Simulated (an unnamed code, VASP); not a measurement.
# One calculation of TiAl3, two programs

```
CELL_PARAMETERS angstrom
2.81167 -0.01966 -0.01866
-0.03241 4.64216 -0.01009
-0.03220 -0.01056 4.93494
ATOMIC_POSITIONS crystal
Ti 0.97326 0.48855 0.17604
Al 0.50336 0.52369 0.67454
Al 0.47355 0.04187 0.30828
Al 0.00481 0.99692 0.84632
```

Change from the starting cell: all atoms moved at random (sigma 0.1 Å), cell strained at random (1 %).

Alike in both runs: task single point; functional r2SCAN; k mesh 10 × 6 × 6; occupations gaussian, width 0.1 eV; no spin polarisation.

```csv
,VASP,unnamed code
version,VASP 6.6.1,unnamed code
potentials or method,"VASP PAW PBE potentials, release 64 (Ti_sv, Al)","scalar-relativistic, plane waves, PAW"
plane-wave cutoff (eV),520,500
valence electrons in the cell,21,21
```

VASP gave:

```
gap on the k mesh at the Fermi level (eV)                     : none
pressure (GPa)                                                : 1.3
traceless stress, the component that is largest in VASP (GPa) : 2.74
rms of the force components (eV/Å)                            : 0.835
```

Problem. What did the unnamed code give for the same quantities?

Solution. gap on the k mesh at the Fermi level (eV): none; pressure (GPa): 1.4; traceless stress, the component that is largest in VASP (GPa): 2.73; rms of the force components (eV/Å): 0.830.

VASP's potentials were made for PBE, not for r2SCAN. Atom by atom the forces differ by 0.006 eV/Å (rms over components). A gap of «none» marks a metal or a gap that the smearing closes.

How long it took:

- unnamed code: 61 s of wall time on 1 thread of an Intel Xeon at 2.5 GHz (Skylake/Cascade Lake), started by `dft run input.yaml --threads 1 --pin off --max-ram 2560MiB --backend cpu --events-out ev --progress --plain --runs-dir out`.

Each run was timed once on a shared host, so it is rough. A run may also have computed things that aren't shown. The unnamed code was a development build.
